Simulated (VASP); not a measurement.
Set up this calculation in VASP 6.6.1, as the native input.

```yaml
Task: single point
Functional: PBE
Potentials_or_basis: VASP PAW PBE potentials, release 64 (Ta_pv, S)
Cutoff: 520 eV
k_mesh: 8 × 8 × 4
Occupations: gaussian, width 0.02 eV
Spin: no spin polarisation
Further_INCAR_settings: ALGO = Normal; EDIFF = 1e-07
```

The structure of TaS2 lies in POSCAR:

```
TaS2
1.0
    3.3500000000      0.0000000000      0.0000000000
   -1.6750000000      2.9011851027      0.0000000000
    0.0000000000      0.0000000000      5.8600000000
Ta S
1 2
Direct
   -0.0009970000      0.0045120000      0.0004600000
    0.6642250000      0.3284860000      0.7504020000
    0.3468120000      0.6762980000      0.2520700000
```

This cell differs from its parent crystal: atoms moved at random.

One way to write it, as run:

INCAR

```
PREC = Accurate
ENCUT = 520
EDIFF = 1E-7
ISMEAR = 0
SIGMA = 0.02
LREAL = F
LASPH = T
ALGO = Normal
NELM = 100
ISIF = 2
LWAVE = F
LCHARG = F
```

KPOINTS

```
k-points
0
Gamma
  8 8 4
```

Potentials or basis: VASP PAW PBE potentials, release 64 (Ta_pv, S).

Launch:

```console
$ cat potpaw_PBE.64/Ta_pv/POTCAR potpaw_PBE.64/S/POTCAR > POTCAR
$ mpirun -np 1 vasp_std > vasp.out
```

It gave:

| Item | Value |
| --- | --- |
| Pressure | 8.7 GPa |
| Largest force | 1.240 eV/Å |
| Band gap on the k mesh | zero (an odd number of electrons rules out a gap without spin polarisation) |

Caveat: the cell differs from its parent crystal (atoms moved at random); the cell stands under pressure; spin-orbit coupling is left out, which moves the levels of the heavy elements.

It took 3.3 min on 1 thread of AMD EPYC 7R43 64-Core Processor (Zen 3), on a shared host, peak memory 0.23 GiB.
